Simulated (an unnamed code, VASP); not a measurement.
## Two plane-wave programs on ZnCu2SnS4

Contents of INCAR:

```
PREC = Accurate
ENCUT = 600
EDIFF = 1E-6
ISMEAR = 0
SIGMA = 0.01
LREAL = F
LASPH = T
NELM = 120
ALGO = Normal
ISIF = 2
LWAVE = F
LCHARG = F
GGA = PE
NBANDS = 46
GGA_COMPAT = F
```

File KPOINTS:

```
regular mesh
0
Gamma
  5 5 5
```

Contents of POSCAR:

```
ZnCu2SnS4
1.0
   -2.7171000000      2.7171000000      5.4248000000
    2.7171000000     -2.7171000000      5.4248000000
    2.7171000000      2.7171000000     -5.4248000000
Zn Cu Sn S
1 2 1 4
Direct
    0.2500000000      0.7500000000      0.5000000000
    0.0000000000      0.0000000000      0.0000000000
    0.7500000000      0.2500000000      0.5000000000
    0.5000000000      0.5000000000      0.0000000000
    0.3716100000      0.8844100000      0.9996000000
    0.1155900000      0.1151900000      0.4872000000
    0.8848100000      0.3720100000      0.0004000000
    0.6279900000      0.6283900000      0.5128000000
```

Input for the unnamed code:

```yaml
crystal:
  lattice:
    - [-2.7171, 2.7171, 5.4248]
    - [2.7171, -2.7171, 5.4248]
    - [2.7171, 2.7171, -5.4248]
  atoms:
    - { symbol: Zn, position: [0.25, 0.75, 0.5] }
    - { symbol: Cu, position: [0.0, 0.0, 0.0] }
    - { symbol: Cu, position: [0.75, 0.25, 0.5] }
    - { symbol: Sn, position: [0.5, 0.5, 0.0] }
    - { symbol: S, position: [0.37161, 0.88441, 0.9996] }
    - { symbol: S, position: [0.11559, 0.11519, 0.4872] }
    - { symbol: S, position: [0.88481, 0.37201, 0.0004] }
    - { symbol: S, position: [0.62799, 0.62839, 0.5128] }
kpoints:
  mp_grid:
    grid: [5, 5, 5]
hamiltonian:
  xc: pbe
scf:
  n_extra_bands: 22
  occupations:
    method: fixed
output:
  dos:
    de: 0.1
    method:
      smearing:
        sigma: 0.15
    projected: true
```

Alike in both runs: task single point; functional PBE; k mesh 5 × 5 × 5; no spin polarisation.

```csv
,VASP,unnamed code
version,VASP 6.6.1,unnamed code
potentials or method,"VASP PAW PBE potentials, release 64 (Zn, Cu, Sn_d, S), cutoff 600 eV","plane waves, PAW"
occupations,"gaussian, width 0.01 eV",fixed
valence electrons in the cell,72,88
```

The unnamed code gave:

| Item | Value |
| --- | --- |
| gap on the k mesh at the Fermi level (eV) | 0.29 |

Problem. Which values does VASP return?

Solution. gap on the k mesh at the Fermi level (eV): 0.32.

VASP's potentials hold 72 valence electrons a cell and the unnamed code's 88, so a difference there can come from the potentials and not from the codes.
